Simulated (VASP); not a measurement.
# ThAs (P-6m2) in VASP: notebook, part 2 of 2

VASP 6.6.1. Earlier steps stand in the parts before.

## Step 4: Relaxation of shape and atoms at fixed volume, LDA

This run uses another cell than the first one, of 26.00 Å³/atom.

File INCAR:

```
SYSTEM = ThAs
PREC = Accurate ; ENCUT = 600
EDIFF = 1E-7 ; ISMEAR = 0
SIGMA = 0.05 ; LREAL = .FALSE.
LASPH = .TRUE. ; NELM = 100
ALGO = Normal ; ISIF = 4
LWAVE = .FALSE. ; LCHARG = .FALSE.
IBRION = 2 ; NSW = 60
EDIFFG = -0.01
```

File KPOINTS:

```
Automatic mesh
0
G
  10 10 8
  0 0 0
```

File POSCAR:

```
ThAs
1.0
    3.9550413762      0.0000000000      0.0000000000
   -1.9775206881      3.4251663048      0.0000000000
    0.0000000000      0.0000000000      3.8388607436
Th As
1 1
Direct
    0.0000000000      0.0000000000      0.0000000000
    0.6666666667      0.3333333333      0.5000000000
```

Potentials or basis: VASP PAW LDA potentials, release 64 (Th, As).

Command:

```bash
> cat potpaw_LDA.64/Th/POTCAR potpaw_LDA.64/As/POTCAR > POTCAR
> mpirun -np 1 vasp_std > vasp.out
```

OUTCAR:

```text
SYSTEM = ThAs
   PREC = Accurate
   ENCUT = 600
   EDIFF = 1E-7
   ISMEAR = 0
   LREAL = .FALSE.
   LASPH = .TRUE.
   NELM = 100
   ISIF = 4
   IBRION = 2
   NSW = 60
   EDIFFG = -0.01

 ion  position               nearest neighbor table
   1  0.000  0.000  0.000-   2 2.98   2 2.98   2 2.98   2 2.98   2 2.98   2 2.98
   2  0.667  0.333  0.500-   1 2.98   1 2.98   1 2.98   1 2.98   1 2.98   1 2.98

  LATTYP: Found a hexagonal cell.
 ALAT       =     3.9550413762
 C/A-ratio  =     0.9706246733

  Lattice vectors:

 A1 = (   3.9550413762,   0.0000000000,   0.0000000000)
 A2 = (  -1.9775206881,   3.4251663048,   0.0000000000)
 A3 = (   0.0000000000,   0.0000000000,   3.8388607436)

Analysis of symmetry for initial positions (statically):
=====================================================================
 Subroutine PRICEL returns:
 Original cell was already a primitive cell.

 Routine SETGRP: Setting up the symmetry group for a
 hexagonal supercell.

 Subroutine GETGRP returns: Found 12 space group operations
 (whereof 12 operations were pure point group operations)
 out of a pool of 24 trial point group operations.

The static configuration has the point symmetry D_3h.

Analysis of symmetry for dynamics (positions and initial velocities):
=====================================================================
 Subroutine PRICEL returns:
 Original cell was already a primitive cell.

 Routine SETGRP: Setting up the symmetry group for a
 hexagonal supercell.

 Subroutine GETGRP returns: Found 12 space group operations
 (whereof 12 operations were pure point group operations)
 out of a pool of 24 trial point group operations.

The dynamic configuration has the point symmetry D_3h.

 Subroutine INISYM returns: Found 12 space group operations
 (whereof 12 operations are pure point group operations),
 and found     1 'primitive' translations
[... 172 lines left out ...]

  FREE ENERGIE OF THE ION-ELECTRON SYSTEM (eV)
  ---------------------------------------------------
  free  energy   TOTEN  =       -15.8723968907 eV

  energy  without entropy=      -15.8691731577  energy(sigma->0) =      -15.87078502

--------------------------------------- Ionic step        2  -------------------------------------------

 number of electron      16.9999999 magnetization

 Free energy of the ion-electron system (eV)
  ---------------------------------------------------
  ext. energy  EPLUGINS =         0.00000000
  ---------------------------------------------------
  free energy    TOTEN  =       -15.87243487 eV

  energy without entropy =      -15.86915393  energy(sigma->0) =      -15.87079440

 E-fermi :   6.7645     XC(G=0): -10.7681

 val. band max:        6.7611034510   @ k =   0.3000  -0.0000   0.3750
 cond. band min:       6.7846172806   @ k =   0.4000   0.2000   0.1250
 fundamental gap:      0.0235138295
 Fermi energy:         6.7644841039

 k-point     1 :       0.0000    0.0000    0.0000
  band No.  band energies     occupation
      1     -32.6886      2.00000
      2     -10.4309      2.00000
      3     -10.4070      2.00000
      4     -10.4070      2.00000
      5      -4.6729      2.00000
      6       4.9254      2.00000
      7       4.9254      2.00000
      8       5.1473      2.00000
      9       6.1333      2.00000
     10       7.1865      0.00000
     11       8.5058      0.00000
     12       8.5058      0.00000
[... 331 lines left out ...]
 k-point    24 :       0.4000    0.1000    0.1250
  band No.  band energies     occupation
      1     -32.6354      2.00000
      2     -11.3900      2.00000
      3     -10.6725      2.00000
      4     -10.4016      2.00000
      5      -3.0908      2.00000
      6       2.6200      2.00000
      7       4.4538      2.00000
      8       5.1608      2.00000
      9       6.3651      2.00000
     10       8.1579      0.00000
     11       8.4052      0.00000
     12       8.5631      0.00000

 [... further k-points ...]

------------------------ aborting loop because EDIFF is reached ----------------------------------------

  FORCE on cell =-STRESS in cart. coord.  units (eV):
  Direction    XX          YY          ZZ          XY          YZ          ZX
  --------------------------------------------------------------------------------------
  -------------------------------------------------------------------------------------
  Total        0.1224754      0.1224754      0.1066177      0.0000000      0.0000000      0.0000000
  in kB        3.7733274      3.7733274      3.2847678      0.0000000      0.0000000      0.0000000
  external PRESSURE =       3.6104742 kB  Pullay stress =       0.0000000 kB

 VOLUME and BASIS-vectors are now :
 -----------------------------------------------------------------------------
  energy-cutoff  :      600.00
  volume of cell :       52.00
      direct lattice vectors                 reciprocal lattice vectors
     3.956991407  0.000000000  0.000000000     0.252717253  0.145906374 -0.000000000
    -1.978495703  3.426855081 -0.000000000     0.000000000  0.291812749 -0.000000000
     0.000000000  0.000000000  3.835078046    -0.000000000 -0.000000000  0.260750886

 POSITION                                       TOTAL-FORCE (eV/Angst)
 -----------------------------------------------------------------------------------
      0.00000      0.00000      0.00000         0.000000      0.000000     -0.000000
      1.97850      1.14229      1.91754        -0.000000     -0.000000      0.000000
 -----------------------------------------------------------------------------------
    total drift:                               -0.000000      0.000000      0.000000

  FREE ENERGIE OF THE ION-ELECTRON SYSTEM (eV)
  ---------------------------------------------------
  free  energy   TOTEN  =       -15.8724348668 eV

  energy  without entropy=      -15.8691539268  energy(sigma->0) =      -15.87079440

 reached required accuracy - stopping structural energy minimisation
```

OSZICAR:

```text
N       E                     dE             d eps       ncg     rms          rms(c)
DAV:   1     0.151583470428E+03    0.15158E+03   -0.77551E+03  1680   0.142E+03
DAV:   2    -0.208008263990E+01   -0.15366E+03   -0.15025E+03  2304   0.278E+02
[... 13 lines left out ...]
   1 F= -.15872397E+02 E0= -.15870785E+02  d E =-.158724E+02
       N       E                     dE             d eps       ncg     rms          rms(c)
DAV:   1    -0.158725537739E+02   -0.15682E-03   -0.56776E-03  1760   0.770E-01    0.678E-02
DAV:   2    -0.158724614553E+02    0.92319E-04   -0.38983E-04  1976   0.233E-01    0.269E-02
DAV:   3    -0.158724348428E+02    0.26613E-04   -0.96327E-05  2352   0.709E-02    0.139E-02
DAV:   4    -0.158724349615E+02   -0.11870E-06   -0.50219E-06  2176   0.222E-02    0.115E-02
DAV:   5    -0.158724348668E+02    0.94651E-07   -0.51553E-07  2420   0.473E-03
   2 F= -.15872435E+02 E0= -.15870794E+02  d E =-.379762E-04
```

CONTCAR:

```text
ThAs
   1.00000000000000
     3.9569914065505967    0.0000000000000000    0.0000000000000000
    -1.9784957032752983    3.4268550806217144   -0.0000000000000000
     0.0000000000000000    0.0000000000000000    3.8350780462703655
  Th              As
     1     1
Direct
     0.0000000000000000    0.0000000000000000    0.0000000000000000
     0.6666666667000030    0.3333333332999970    0.5000000000000000

  0.00000000E+00  0.00000000E+00  0.00000000E+00
  0.00000000E+00  0.00000000E+00  0.00000000E+00
```

Wall time 55 s (1 thread of Intel Xeon Platinum 8259CL at 2.50GHz (Skylake/Cascade Lake), shared host); peak memory 0.22 GiB.

Results:

```yaml
Free_energy: -15.8724 eV
Energy_gained_by_relaxing: 0.0 meV/atom
Ionic_steps: 2
Pressure_after_relaxing: 0.4 GPa
Band_gap_on_the_k_mesh: zero (an odd number of electrons rules out a gap without spin polarisation)
```

Final structure:
```
Th As
1.0
     3.95699    0.00000    0.00000
    -1.97850    3.42686    0.00000
     0.00000    0.00000    3.83508
Th As
1 1
Direct
  0.00000 0.00000 0.00000
  0.66667 0.33333 0.50000
```

Caveat: spin-orbit coupling is left out, which moves the levels of the heavy elements; an odd number of electrons without spin polarisation forces a metal; a magnetic or distorted state may lie lower.

## Step 5: The runs side by side

| task | cell | k mesh | cutoff (eV) | gap on the mesh (eV) | pressure (GPa) |
| --- | --- | --- | --- | --- | --- |
| single point | a = 4.144, b = 4.144, c = 4.044 Å, angles 90.0, 90.0, 120.0°, 2 atoms | 6 × 6 × 6 | 520 | none | -10.9 |
| single point | a = 3.959, b = 3.959, c = 3.832 Å, angles 90.0, 90.0, 120.0°, 2 atoms | 10 × 10 × 8 | 520 | none | 0.4 |
| relaxation of shape and atoms at fixed volume | relaxed from a = 3.955, b = 3.955, c = 3.839 Å, angles 90.0, 90.0, 120.0°, 2 atoms | 10 × 10 × 8 | 600 | none | 0.4 |

Alike in all rows: level LDA; potentials or basis VASP PAW LDA potentials, release 64 (Th, As); no spin polarisation; smearing gaussian 0.05 eV.

Caveats: spin-orbit coupling is left out, which moves the levels of the heavy elements; an odd number of electrons without spin polarisation forces a metal; a magnetic or distorted state may lie lower; the cell stands under tension (at least some runs).

Total energies depend on the potentials used, so only differences within one code and one set of settings carry meaning.

The gap in the log of VASP goes by the Fermi energy; the results here count the filled bands.